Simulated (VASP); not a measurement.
# Hf4Si3O16 (a cell with a defect) in VASP: further runs, part 2 of 2

VASP 6.6.1. The steps go on from the part before.

## Step 4: Single point, PBE

Input file INCAR:

```
PREC     = Accurate       # precision mode
ENCUT    = 520            # plane-wave cutoff, eV
EDIFF    = 1E-6           # SCF threshold, eV
ISMEAR   = -1             # smearing method
SIGMA    = 0.01           # smearing width, eV
LREAL    = F              # projectors in reciprocal space
LASPH    = T              # aspherical terms in the spheres
NELM     = 120            # most SCF steps
ALGO     = Normal         # electronic algorithm
ISIF     = 2              # what is computed and relaxed
LWAVE    = F              # write WAVECAR
LCHARG   = F              # write CHGCAR
GGA      = PE             # functional
NELECT   = 152.0        
NBANDS   = 91             # bands
GGA_COMPAT= F
```

Input file KPOINTS:

```
Automatic mesh
0
Gamma
  1 1 1
```

Input file POSCAR:

```
Hf4Si3O16
1.0
    6.6465279200      0.0000000000      0.0000000000
    0.0000000000      6.6465279200      0.0000000000
    0.0000000000      0.0000000000      6.0147349600
Hf Si O
4 3 16
Direct
    0.0079518210     -0.0035293615     -0.0140884013
    0.4654747617      0.5115395649      0.5426071176
    0.0326657772      0.4991400081      0.3373794545
    0.5091407184      0.0098747799      0.7143816026
   -0.1508462782      0.4969214061      0.8776513072
    0.5067721133      0.0053321073      0.2270344428
    0.0063216465      0.0015036422      0.4881683099
    0.0161815314      0.8164396607      0.3170911125
    0.5245116009      0.2943073472      0.8103780187
    0.1822571145      0.4791593503      0.6247232879
    0.7008675892     -0.0049687597      0.0685789154
    0.3102281409      0.0122403759      0.0697523669
    0.7912639597      0.5089843962      0.6079602882
   -0.0024212642      0.1846622800      0.3148994948
    0.4940186876      0.7187773914      0.8015744720
    0.3046899109      0.5053492651      0.2338916028
    0.8144566705     -0.0098634958      0.6443570707
   -0.0159365914      0.7076920547      0.8948861481
    0.5124137055      0.1903708245      0.4008999592
   -0.0288085753      0.2822135140      0.8926288582
    0.5041728614      0.8190638880      0.3983262797
    0.1934971184      0.0093677482      0.6554175747
    0.7668889774      0.5042286800      0.1352117766
```

Potentials or basis: VASP PAW PBE potentials, release 64 (Hf_pv, Si, O).

Started as:

```console
cat potpaw_PBE.64/Hf_pv/POTCAR potpaw_PBE.64/Si/POTCAR potpaw_PBE.64/O/POTCAR > POTCAR
mpirun -np 1 vasp_gam > vasp.out
```

OUTCAR:

```text
PREC = Accurate
   ENCUT = 520
   EDIFF = 1E-6
   ISMEAR = -1
   LREAL = F
   LASPH = T
   NELM = 120
   ISIF = 2
   GGA = PE
   NELECT = 152.0

 ion  position               nearest neighbor table
   1  0.008  0.996  0.986-  20 2.00  18 2.00  12 2.07  11 2.10   8 2.32  22 2.34  14 2.34  17 2.42
                             7 2.99   7 3.02   4 3.70   4 3.71
   2  0.465  0.512  0.543-  10 1.96  15 2.09  16 2.14   9 2.20  13 2.20  21 2.24  19 2.32   3 3.13
                             5 3.25   4 3.48   4 3.50
   3  0.033  0.499  0.337-  16 1.91  10 2.00  14 2.11   8 2.12  23 2.14  13 2.29   5 3.02   2 3.13
                             7 3.43   7 3.46   5 3.47
   4  0.509  0.010  0.714-   9 1.98  15 2.01  17 2.08  22 2.13  19 2.23  21 2.29  11 2.48  12 2.51
                             6 2.93   6 3.08   2 3.48   2 3.50   1 3.70   1 3.71
   5  0.849  0.497  0.878-  23 1.64  20 1.64  18 1.67  13 1.67   3 3.02   2 3.25   3 3.47
   6  0.507  0.005  0.227-  11 1.61  21 1.61  12 1.61  19 1.61   4 2.93   4 3.08
   7  0.006  0.002  0.488-  17 1.59  22 1.60  14 1.60   8 1.61   1 2.99   1 3.02   3 3.43   3 3.46

   8  0.016  0.816  0.317-   7 1.61   3 2.12   1 2.32
   9  0.525  0.294  0.810-   4 1.98   2 2.20
  10  0.182  0.479  0.625-   2 1.96   3 2.00
[... 227 lines left out ...]
      3     -27.4715      2.00000
      4     -26.9222      2.00000
      5     -26.8672      2.00000
      6     -26.8607      2.00000
[... 80 lines left out ...]
     87       8.9446      0.00000
     88       9.1549      0.00000
 [bands above 88 left out]

------------------------ aborting loop because EDIFF is reached ----------------------------------------

  FORCE on cell =-STRESS in cart. coord.  units (eV):
  Direction    XX          YY          ZZ          XY          YZ          ZX
  --------------------------------------------------------------------------------------
  -------------------------------------------------------------------------------------
  Total       41.2018562     39.0543545     49.1051817     -0.6099093     -0.4883494     -4.2056111
  in kB      248.4398180    235.4907672    296.0954566     -3.6776442     -2.9446597    -25.3590825
  external PRESSURE =     260.0086806 kB  Pullay stress =       0.0000000 kB

 VOLUME and BASIS-vectors are now :
 -----------------------------------------------------------------------------
  energy-cutoff  :      520.00
  volume of cell :      265.71
      direct lattice vectors                 reciprocal lattice vectors
     6.646527920  0.000000000  0.000000000     0.150454495  0.000000000  0.000000000
     0.000000000  6.646527920  0.000000000     0.000000000  0.150454495  0.000000000
     0.000000000  0.000000000  6.014734960     0.000000000  0.000000000  0.166258365

 POSITION                                       TOTAL-FORCE (eV/Angst)
 -----------------------------------------------------------------------------------
      0.05285      6.62307      5.93000        -0.019234      0.013568     -0.021111
      3.09379      3.39996      3.26364        -0.062312      0.018661      0.038153
      0.21711      3.31755      2.02925         0.028905     -0.003354      0.043399
      3.38402      0.06563      4.29682         0.013368     -0.021319     -0.045065
      5.64392      3.30280      5.27884        -0.001466     -0.002317     -0.026701
      3.36828      0.03544      1.36555        -0.005201      0.003842     -0.030421
[... 15 lines left out ...]
      1.28608      0.06226      3.94216         0.136026      0.002762      0.100621
      5.09715      3.35137      0.81326         0.075055      0.003797      0.151411
 -----------------------------------------------------------------------------------
    total drift:                                0.001233     -0.001151      0.000425

  FREE ENERGIE OF THE ION-ELECTRON SYSTEM (eV)
  ---------------------------------------------------
  free  energy   TOTEN  =      -181.9159969777 eV

  energy  without entropy=     -181.9159969777  energy(sigma->0) =     -181.91599698
```

OSZICAR:

```text
N       E                     dE             d eps       ncg     rms          rms(c)
DAV:   1     0.147679065409E+04    0.14768E+04   -0.99570E+04   182   0.173E+03
DAV:   2    -0.113183623379E+03   -0.15900E+04   -0.15515E+04   233   0.448E+02
DAV:   3    -0.219195618783E+03   -0.10601E+03   -0.10540E+03   204   0.113E+02
DAV:   4    -0.221522712051E+03   -0.23271E+01   -0.23157E+01   220   0.181E+01
DAV:   5    -0.221571805036E+03   -0.49093E-01   -0.49035E-01   220   0.245E+00    0.120E+02
DAV:   6    -0.182119925113E+03    0.39452E+02   -0.20191E+02   204   0.455E+01    0.996E+01
DAV:   7    -0.181946320990E+03    0.17360E+00   -0.89134E+00   220   0.114E+01    0.614E+01
DAV:   8    -0.181966919418E+03   -0.20598E-01   -0.10787E+00   212   0.469E+00    0.124E+01
DAV:   9    -0.181913430290E+03    0.53489E-01   -0.21305E-01   196   0.200E+00    0.337E+00
DAV:  10    -0.181915923564E+03   -0.24933E-02   -0.41428E-02   228   0.765E-01    0.473E-01
DAV:  11    -0.181915329981E+03    0.59358E-03   -0.68391E-03   204   0.384E-01    0.579E-01
DAV:  12    -0.181915862439E+03   -0.53246E-03   -0.14712E-03   220   0.148E-01    0.176E-01
DAV:  13    -0.181915944109E+03   -0.81670E-04   -0.27562E-04   220   0.828E-02    0.870E-02
DAV:  14    -0.181915993553E+03   -0.49444E-04   -0.78959E-05   204   0.360E-02    0.189E-02
DAV:  15    -0.181915996655E+03   -0.31028E-05   -0.13933E-05   212   0.156E-02    0.202E-02
DAV:  16    -0.181915996978E+03   -0.32243E-06   -0.27627E-06   164   0.828E-03
   1 F= -.18191600E+03 E0= -.18191600E+03  d E =-.978616E-12
```

stdout:

```text
POSCAR found type information on POSCAR HfSiO
 POSCAR found :  3 types and      23 ions
 scaLAPACK will be used
 -----------------------------------------------------------------------------
|                                                                             |
|                                                                             |
|     You have a (more or less) 'large supercell' and for larger cells it     |
|     might be more efficient to use real-space projection operators.         |
|     Therefore, try LREAL= Auto in the INCAR file.                           |
|     Mind: For very accurate calculation, you might also keep the            |
|     reciprocal projection scheme (i.e. LREAL=.FALSE.).                      |
|                                                                             |
 -----------------------------------------------------------------------------

 LDA part: xc-table for (Slater+PW92), standard interpolation
 POSCAR, INCAR and KPOINTS ok, starting setup
 FFT: planning ... GRIDC
 FFT: planning ... GRID_SOFT
 FFT: planning ... GRID
 WAVECAR not read
 entering main loop
 the old and the new charge density differ
 old charge density:   148.00000 new  152.00000
    0.120E+02
```

Run time: 57 s. Hardware: 1 thread of Intel Xeon 8481C, shared host; peak memory 0.32 GiB.

What came out:

* Free energy: -181.9160 eV
* Largest force: 0.204 eV/Å

Forces on the atoms (eV/Å):
```
Hf  -0.019  0.014 -0.021
Hf  -0.062  0.019  0.038
Hf   0.029 -0.003  0.043
Hf   0.013 -0.021 -0.045
Si  -0.001 -0.002 -0.027
Si  -0.005  0.004 -0.030
Si   0.006 -0.012  0.010
O    0.014 -0.140 -0.070
O   -0.006 -0.059 -0.110
O    0.075  0.028 -0.171
O    0.150 -0.004 -0.093
O   -0.152 -0.008 -0.084
O   -0.066  0.001 -0.137
O    0.020  0.145 -0.068
O    0.008  0.045 -0.134
O   -0.073  0.000  0.144
O   -0.160  0.016  0.096
O    0.019  0.183  0.063
O   -0.016  0.072  0.144
O    0.032 -0.192  0.061
O   -0.017 -0.091  0.139
O    0.136  0.003  0.101
O    0.075  0.004  0.151
```

Levels at points of the mesh, in eV from the Fermi level:
```csv
k point,band 73,band 74,band 75,band 76,band 77,band 78,band 79,band 80
"(0.00, 0.00, 0.00)",-0.87,-0.82,-0.43,-0.27,3.95,4.14,4.22,4.33
```

Caveat: the k points lie up to 1.04 Å⁻¹ apart, too coarse for converged energies, forces and pressures; the cell carries a net charge on a neutralising background, which shifts energy and pressure; the cell is charged against a uniform background, so pressure and absolute levels hang on convention; spin-orbit coupling is left out, which moves the levels of the heavy elements.
